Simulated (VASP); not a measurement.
Input of a VASP 6.6.1 run:

INCAR

```
SYSTEM = Ca2Sc
ALGO = Normal
EDIFF = 1E-6
ENCUT = 500
GGA = PE
GGA_COMPAT = .False.
ISIF = 2
ISMEAR = 0
LASPH = .True.
LCHARG = .False.
LREAL = .False.
LWAVE = .False.
NBANDS = 22
NELM = 120
PREC = Accurate
SIGMA = 0.1
```

KPOINTS

```
k-points
0
Gamma
  3 3 6
  0 0 0
```

File POSCAR:

```
Ca2Sc
1.0
    5.9051632482      0.0000000000      0.0000000000
   -2.9525816241      5.1140213864      0.0000000000
    0.0000000000      0.0000000000      3.3707895875
Ca Sc
2 1
Direct
    0.3333333333      0.6666666667      0.5000000000
    0.6666666667      0.3333333333      0.5000000000
    0.0000000000      0.0000000000      0.0000000000
```

Potentials or basis: VASP PAW PBE potentials, release 64 (Ca_sv, Sc_sv).

Command:

```console
$ cat potpaw_PBE.64/Ca_sv/POTCAR potpaw_PBE.64/Sc_sv/POTCAR > POTCAR
$ mpirun -np 1 vasp_std > vasp.out
```

Estimate the pressure.

0.3 GPa.

Predict the band gap on the k mesh.

zero (an odd number of electrons rules out a gap without spin polarisation).

Caveat: the k points lie up to 0.41 Å⁻¹ apart, too coarse for converged energies and pressures of a metal.

The PBE single point behind this (3 atoms in its input) took 44 s (wall time) on one MPI rank of Intel Xeon 8481C. The host was shared with other jobs.
